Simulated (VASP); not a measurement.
# V (Pm-3m) in VASP: settings compared

Aim: see how the results for V move with the level of theory and the settings. Levels: PBE, HSE06. Tasks: single point.

All numbers are computed with VASP 6.6.1; they aren't measurements. Logs are shortened: lines on timing, memory, paths and dates and some standing lists are left out, and cuts for length are marked.

**1. The cell of the first run**

It takes space group Pm-3m (No. 221, cubic). Conventional cell: a = 2.447 Å, b = 2.447 Å, c = 2.447 Å, α = 90.00°, β = 90.00°, γ = 90.00°. Within 3.2 Å of V (site symmetry m-3m) lie 6 V at 2.45 Å.

This isn't the form of V at room conditions, which is bcc.

**2. Single point, PBE**

Contents of INCAR:

```
SYSTEM = V
PREC     = Accurate       ! precision mode
ENCUT    = 500            ! plane-wave cutoff, eV
EDIFF    = 1E-6           ! SCF threshold, eV
ISMEAR   = -1             ! smearing method
SIGMA    = 0.1            ! smearing width, eV
LREAL    = .FALSE.        ! projectors in reciprocal space
LASPH    = .TRUE.         ! aspherical terms in the spheres
NELM     = 120            ! most SCF steps
ALGO     = Normal         ! electronic algorithm
ISIF     = 2              ! what is computed and relaxed
LWAVE    = .FALSE.        ! write WAVECAR
LCHARG   = .FALSE.        ! write CHGCAR
GGA      = PE             ! functional
NBANDS   = 12             ! bands
GGA_COMPAT= .FALSE.
```

Contents of KPOINTS:

```
regular mesh
0
G
  7 7 7
  0 0 0
```

Contents of POSCAR:

```
V
1.0
    2.4469372440      0.0000000000      0.0000000000
    0.0000000000      2.4469372440      0.0000000000
    0.0000000000      0.0000000000      2.4469372440
V
1
Direct
    0.0000000000      0.0000000000      0.0000000000
```

Potentials or basis: VASP PAW PBE potentials, release 64 (V_sv).

The run is started by

```bash
$ cat potpaw_PBE.64/V_sv/POTCAR > POTCAR
$ mpirun -np 1 vasp_std > vasp.out
```

OUTCAR:

```text
SYSTEM = V
   PREC = Accurate
   ENCUT = 500
   EDIFF = 1E-6
   ISMEAR = -1
   LREAL = .FALSE.
   LASPH = .TRUE.
   NELM = 120
   ISIF = 2
   GGA = PE

 ion  position               nearest neighbor table
   1  0.000  0.000  0.000-

  LATTYP: Found a simple cubic cell.
 ALAT       =     2.4469372440

  Lattice vectors:

 A1 = (   2.4469372440,   0.0000000000,   0.0000000000)
 A2 = (   0.0000000000,   2.4469372440,   0.0000000000)
 A3 = (   0.0000000000,   0.0000000000,   2.4469372440)

Analysis of symmetry for initial positions (statically):
=====================================================================
 Subroutine PRICEL returns:
 Original cell was already a primitive cell.

 Routine SETGRP: Setting up the symmetry group for a
 simple cubic supercell.

 Subroutine GETGRP returns: Found 48 space group operations
 (whereof 48 operations were pure point group operations)
 out of a pool of 48 trial point group operations.

The static configuration has the point symmetry O_h .

Analysis of symmetry for dynamics (positions and initial velocities):
=====================================================================
 Subroutine PRICEL returns:
 Original cell was already a primitive cell.

 Routine SETGRP: Setting up the symmetry group for a
 simple cubic supercell.

 Subroutine GETGRP returns: Found 48 space group operations
 (whereof 48 operations were pure point group operations)
 out of a pool of 48 trial point group operations.

The dynamic configuration has the point symmetry O_h .

 Subroutine INISYM returns: Found 48 space group operations
 (whereof 48 operations are pure point group operations),
 and found     1 'primitive' translations

----------------------------------------------------------------------------------------

                                     Primitive cell

  volume of cell :      14.6510

  direct lattice vectors                    reciprocal lattice vectors
     2.446937244  0.000000000  0.000000000     0.408674151  0.000000000  0.000000000
     0.000000000  2.446937244  0.000000000     0.000000000  0.408674151  0.000000000
     0.000000000  0.000000000  2.446937244     0.000000000  0.000000000  0.408674151

  length of vectors
     2.446937244  2.446937244  2.446937244     0.408674151  0.408674151  0.408674151

  position of ions in fractional coordinates (direct lattice)
     0.000000000  0.000000000  0.000000000

  ion indices of the primitive-cell ions
   primitive index   ion index
                 1           1

----------------------------------------------------------------------------------------

 KPOINTS: regular mesh

Automatic generation of k-mesh.
 Grid dimensions read from file:
 generate k-points for:    7    7    7

 Generating k-lattice:

  Cartesian coordinates                     Fractional coordinates (reciprocal lattice)
     0.058382022  0.000000000  0.000000000     0.142857143  0.000000000  0.000000000
     0.000000000  0.058382022  0.000000000     0.000000000  0.142857143  0.000000000
     0.000000000  0.000000000  0.058382022     0.000000000  0.000000000  0.142857143

  Length of vectors
     0.058382022  0.058382022  0.058382022

  Shift w.r.t. Gamma in fractional coordinates (k-lattice)
     0.000000000  0.000000000  0.000000000

 Subroutine IBZKPT returns following result:
 ===========================================

 Found     20 irreducible k-points:

 Following reciprocal coordinates:
            Coordinates               Weight
  0.000000  0.000000  0.000000      1.000000
  0.142857  0.000000  0.000000      6.000000
  0.285714  0.000000  0.000000      6.000000
  0.428571  0.000000  0.000000      6.000000
  0.142857  0.142857  0.000000     12.000000
  0.285714  0.142857  0.000000     24.000000
[... 12 lines left out ...]
  0.428571  0.428571  0.285714     24.000000
  0.428571  0.428571  0.428571      8.000000
   k-points           NKPTS =     20   k-points in BZ     NKDIM =     20   number of bands    NBANDS=     12
   number of dos      NEDOS =    301   number of ions     NIONS =      1
   total plane-waves  NPLWV =   5832
   dimension x,y,z NGX =    18 NGY =   18 NGZ =   18
   dimension x,y,z NGXF=    36 NGYF=   36 NGZF=   36
   ions per type =               1
   NGX,Y,Z   is equivalent  to a cutoff of  12.23, 12.23, 12.23 a.u.
   NGXF,Y,Z  is equivalent  to a cutoff of  24.46, 24.46, 24.46 a.u.
 SYSTEM =  V
   PREC   = accura    normal or accurate (medium, high low for compatibility)
   ISTART =      0    job   : 0-new  1-cont  2-samecut
   ICHARG =      2    charge: 1-file 2-atom 10-const
   ISPIN  =      1    spin polarized calculation?
   LNONCOLLINEAR =      F non collinear calculations
   LSORBIT =      F    spin-orbit coupling
   LASPH  =      T    aspherical Exc in radial PAW
   ENCUT  =  500.0 eV  36.75 Ry    6.06 a.u.   4.46  4.46  4.46*2*pi/ulx,y,z
   NELM   =    120;   NELMIN=  2; NELMDL= -5     # of ELM steps
   EDIFF  = 0.1E-05   stopping-criterion for ELM
   LREAL  =      F    real-space projection
   EDIFFG = 0.1E-04   stopping-criterion for IOM
   NSW    =      0    number of steps for IOM
   IBRION =     -1    ionic relax: 0-MD 1-quasi-New 2-CG
   NFREE  =      0    steps in history (QN), initial steepest desc. (CG)
   ISIF   =      2    stress and relaxation
   ISYM   =      2    0-nonsym 1-usesym 2-fastsym
   POTIM  = 0.5000    time-step for ionic-motion
   TEBEG  =    0.0;   TEEND  =   0.0 temperature during run
   PSTRESS=    0.0 pullay stress
   NELECT =      13.0000    total number of electrons
   NUPDOWN=      -1.0000    fix difference up-down
   EMIN   =  10.00;   EMAX   =-10.00  energy-range for DOS
   EFERMI =   0.00;   METHOD = LEGACY
   ISMEAR =    -1;   SIGMA  =   0.10  broadening in eV -4-tet -1-fermi 0-gaus
   EFERMI_NEDOS =   21; number of points for ismear=-14 and -15
   IALGO  =     38    algorithm
   IMIX   =      4    mixing-type and parameters
     AMIX     =   0.40;   BMIX     =  1.00
     AMIX_MAG =   1.60;   BMIX_MAG =  1.00
  volume/ion in A,a.u.               =      14.65        98.87
  Fermi-wavevector in a.u.,A,eV,Ry     =   1.573137  2.972797 33.671139  2.474759
  Thomas-Fermi vector in A             =   2.674466
   LORBIT       =      0    0 simple, 1 ext, 2 COOP (PROOUT), +10 PAW based schemes
   GGA     = PE    functional components
   LHFCALC =     F    Hartree Fock is set to
   AEXX    =    0.0000 exact exchange contribution
   IVDW    =     0    specifies the selected vdW correction
   LEPSILON=     F    determine dielectric tensor
   LRPA    =     F    only Hartree local field effects (RPA)
 non-spin polarized calculation
  energy-cutoff  :      500.00
  volume of cell :       14.65
 maximum number of plane-waves:       386
 NGX is ok and might be reduce to    18

 number of electron      12.9999976 magnetization

 Free energy of the ion-electron system (eV)
  ---------------------------------------------------
  ext. energy  EPLUGINS =         0.00000000
  ---------------------------------------------------
  free energy    TOTEN  =        -8.22962930 eV

  energy without entropy =       -8.19776011  energy(sigma->0) =       -8.21369470

 E-fermi :   8.8351     XC(G=0): -12.3364

 val. band max:        8.8064806235   @ k =   0.4286   0.4286   0.1429
 cond. band min:       8.8424972562   @ k =   0.2857   0.2857   0.2857
 fundamental gap:      0.0360166328
 Fermi energy:         8.8351193741

 k-point     1 :       0.0000    0.0000    0.0000
  band No.  band energies     occupation
      1     -54.9996      2.00000
      2     -28.2484      2.00000
      3     -28.2484      2.00000
      4     -28.2484      2.00000
      5       2.5104      2.00000
      6       6.7300      2.00000
      7       6.7300      2.00000
      8      12.3873      0.00000
      9      12.3873      0.00000
     10      12.3873      0.00000
     11      27.1539      0.00000
     12      27.1539      0.00000

 k-point     2 :       0.1429    0.0000    0.0000
  band No.  band energies     occupation
      1     -54.9688      2.00000
      2     -28.4545      2.00000
      3     -28.2307      2.00000
      4     -28.2307      2.00000
      5       3.0993      2.00000
      6       6.8651      2.00000
      7       7.1682      2.00000
      8      11.9559      0.00000
      9      11.9559      0.00000
     10      12.4209      0.00000
     11      23.6577      0.00000
     12      28.0652      0.00000

 k-point     3 :       0.2857    0.0000    0.0000
  band No.  band energies     occupation
      1     -54.8987      2.00000
      2     -28.9039      2.00000
      3     -28.1907      2.00000
      4     -28.1907      2.00000
      5       4.5994      2.00000
      6       7.1841      2.00000
      7       8.1694      1.99743
      8      11.0927      0.00000
      9      11.0927      0.00000
     10      12.4972      0.00000
     11      19.4497      0.00000
     12      29.5757      0.00000

 k-point     4 :       0.4286    0.0000    0.0000
  band No.  band energies     occupation
      1     -54.8418      2.00000
      2     -29.2523      2.00000
      3     -28.1586      2.00000
      4     -28.1586      2.00000
      5       6.2725      2.00000
      6       7.4571      2.00000
      7       8.7059      1.56916
      8      10.4794      0.00000
      9      10.4794      0.00000
     10      12.5590      0.00000
     11      16.9613      0.00000
     12      28.3437      0.00000

 k-point     5 :       0.1429    0.1429    0.0000
  band No.  band energies     occupation
      1     -54.9382      2.00000
      2     -28.4453      2.00000
      3     -28.4233      2.00000
      4     -28.2132      2.00000
      5       3.6608      2.00000
      6       7.1395      2.00000
      7       7.4756      2.00000
      8      11.4952      0.00000
      9      11.9300      0.00000
     10      12.0757      0.00000
     11      24.0276      0.00000
     12      24.5918      0.00000
[... 168 lines left out ...]
      1     -54.7055      2.00000
      2     -28.7724      2.00000
      3     -28.7293      2.00000
      4     -28.7293      2.00000
      5       6.5293      2.00000
      6       8.8425      0.96313
      7       8.8425      0.96312
      8      10.5147      0.00000
      9      10.5147      0.00000
     10      12.9154      0.00000
     11      23.0273      0.00000
     12      23.0273      0.00000

 k-point    18 :       0.4286    0.2857    0.2857
  band No.  band energies     occupation
      1     -54.6518      2.00000
      2     -29.0686      2.00000
      3     -28.7132      2.00000
      4     -28.6868      2.00000
      5       6.6247      2.00000
      6       8.2066      1.99628
      7       8.7240      1.50489
      8      10.5026      0.00000
      9      11.5671      0.00000
     10      15.3778      0.00000
     11      19.1467      0.00000
     12      23.6312      0.00000

 k-point    19 :       0.4286    0.4286    0.2857
  band No.  band energies     occupation
      1     -54.5990      2.00000
      2     -29.0214      2.00000
      3     -29.0156      2.00000
      4     -28.6579      2.00000
      5       6.3689      2.00000
      6       8.0144      1.99946
      7       8.1286      1.99829
      8      11.0605      0.00000
      9      13.0574      0.00000
     10      17.3785      0.00000
     11      19.9017      0.00000
     12      21.2076      0.00000

 k-point    20 :       0.4286    0.4286    0.4286
  band No.  band energies     occupation
      1     -54.5470      2.00000
      2     -28.9756      2.00000
      3     -28.9678      2.00000
      4     -28.9678      2.00000
      5       6.8526      2.00000
      6       7.1940      2.00000
      7       7.1940      2.00000
      8      13.1544      0.00000
      9      13.1544      0.00000
     10      19.1956      0.00000
     11      20.6052      0.00000
     12      22.4763      0.00000

------------------------ aborting loop because EDIFF is reached ----------------------------------------

  FORCE on cell =-STRESS in cart. coord.  units (eV):
  Direction    XX          YY          ZZ          XY          YZ          ZX
  --------------------------------------------------------------------------------------
  -------------------------------------------------------------------------------------
  Total        0.0019159      0.0019159      0.0019159     -0.0000000      0.0000000     -0.0000000
  in kB        0.2095189      0.2095189      0.2095189     -0.0000000      0.0000000     -0.0000000
  external PRESSURE =       0.2095189 kB  Pullay stress =       0.0000000 kB

 VOLUME and BASIS-vectors are now :
 -----------------------------------------------------------------------------
  energy-cutoff  :      500.00
  volume of cell :       14.65
      direct lattice vectors                 reciprocal lattice vectors
     2.446937244  0.000000000  0.000000000     0.408674151  0.000000000  0.000000000
     0.000000000  2.446937244  0.000000000     0.000000000  0.408674151  0.000000000
     0.000000000  0.000000000  2.446937244     0.000000000  0.000000000  0.408674151

 POSITION                                       TOTAL-FORCE (eV/Angst)
 -----------------------------------------------------------------------------------
      0.00000      0.00000      0.00000         0.000000      0.000000      0.000000
 -----------------------------------------------------------------------------------
    total drift:                                0.000000      0.000000     -0.000000

  FREE ENERGIE OF THE ION-ELECTRON SYSTEM (eV)
  ---------------------------------------------------
  free  energy   TOTEN  =        -8.2296293013 eV

  energy  without entropy=       -8.1977601052  energy(sigma->0) =       -8.21369470
```

It took 2.7 s on 1 thread of Intel Xeon 8481C, shared host; peak memory 0.11 GiB.

What came out:

```yaml
Free_energy: -8.2296 eV
Pressure: 0.0 GPa
Band_gap_on_the_k_mesh: zero (an odd number of electrons rules out a gap without spin polarisation)
```

Levels at points of the mesh, in eV from the Fermi level:
| k point | band 3 | band 4 | band 5 | band 6 | band 7 | band 8 | band 9 | band 10 | band 11 | band 12 |
| --- | --- | --- | --- | --- | --- | --- | --- | --- | --- | --- |
| (0.00, 0.00, 0.00) | -37.08 | -37.08 | -6.32 | -2.11 | -2.11 | 3.55 | 3.55 | 3.55 | 18.32 | 18.32 |

Caveat: the k points lie up to 0.37 Å⁻¹ apart, too coarse for converged energies and pressures of a metal.

[end of part 1 of 3]

The gap in the log of VASP goes by the Fermi energy; the results here count the filled bands.